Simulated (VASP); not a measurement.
Write the native input for VASP 6.6.1 that does the following.

```yaml
Task: relaxation of cell and atoms
Functional: PBE
Potentials_or_basis: VASP PAW PBE potentials, release 64 (C, Al, Ti_sv, Ta_pv, W_sv)
Cutoff: 600 eV
k_mesh: 3 × 3 × 3
Occupations: gaussian, width 0.1 eV
Spin: no spin polarisation
Dipole_correction: no
Further_INCAR_settings: LREAL = Auto; ALGO = Normal; EDIFF = 1e-06; ISYM = 0; IBRION = 2; EDIFFG = -0.04; NSW = 70; ISIF = 3
```

The structure of TaTiAlWC4 lies in POSCAR:

```
TaTiAlWC4
1.0
   -4.3640500000      4.3640500000      0.0000000000
   -4.3640500000      0.0000000000      4.3640500000
    0.0000000000      4.3640500000      4.3640500000
C Al Ti Ta W
8 2 2 2 2
Direct
    0.7516423505      0.7552847641      0.7473032706
    0.2487696922      0.7509474766      0.7557281052
    0.7502167115      0.2490631243      0.7492929285
    0.7575117823      0.7494963317      0.2505471882
    0.2556086085      0.2479863482      0.7459587510
    0.2446641800      0.7537351201      0.2457682158
    0.7515376295      0.2432793708      0.2553137843
    0.2461357474      0.2552460368      0.2496394997
    0.9998452094      0.9952115257      0.9974831386
    0.0034661414      0.5007454546      0.9950029086
    0.5048682565      0.0050014001      0.9922881669
    0.9968027296      0.5015670107      0.4985007647
    0.0033327198      0.9976309525      0.4994770187
    0.5038738941      0.5040636454      0.9960117352
    0.5014354112      0.9985424709      0.4943527717
    0.4999894280      0.5055196105      0.4969614036
```

One way to write it, as run:

INCAR

```
SYSTEM = TaTiAlWC4
ALGO = Normal ; EDIFF = 1E-6
EDIFFG = -0.04 ; ENCUT = 600
GGA = PE ; IBRION = 2
ISIF = 3 ; ISMEAR = 0
ISYM = 0 ; LASPH = .True.
LCHARG = .False. ; LREAL = Auto
LWAVE = .False. ; NELM = 100
NSW = 70 ; PREC = Accurate
SIGMA = 0.1
```

KPOINTS

```
k-points
0
Gamma
  3 3 3
  0 0 0
```

Potentials or basis: VASP PAW PBE potentials, release 64 (C, Al, Ti_sv, Ta_pv, W_sv).

The run is started by

```console
$ cat potpaw_PBE.64/C/POTCAR potpaw_PBE.64/Al/POTCAR potpaw_PBE.64/Ti_sv/POTCAR potpaw_PBE.64/Ta_pv/POTCAR potpaw_PBE.64/W_sv/POTCAR > POTCAR
$ mpirun -np 1 vasp_std > vasp.out
```

Results of the run:

- Relaxed volume: 10.38 Å³/atom
- Relaxed cell: a = 6.171 Å, b = 6.135 Å, c = 6.171 Å, α = 60.19°, β = 60.32°, γ = 60.19°
- Space group after relaxing (to 0.1 Å): Imma (No. 74)
- Energy gained by relaxing: 9.1 meV/atom
- Ionic steps: 8
- Pressure after relaxing: 0.0 GPa
- Largest force after relaxing: 0.035 eV/Å
- Band gap on the k mesh: zero (bands 56 and 57 overlap by 0.46 eV)

Caveat: the k points lie up to 0.42 Å⁻¹ apart in the final cell; spin-orbit coupling is left out, which moves the levels of the heavy elements.

Wall time 54 min on 1 thread of Intel Xeon 8259CL, on a shared host, peak memory 0.46 GiB.
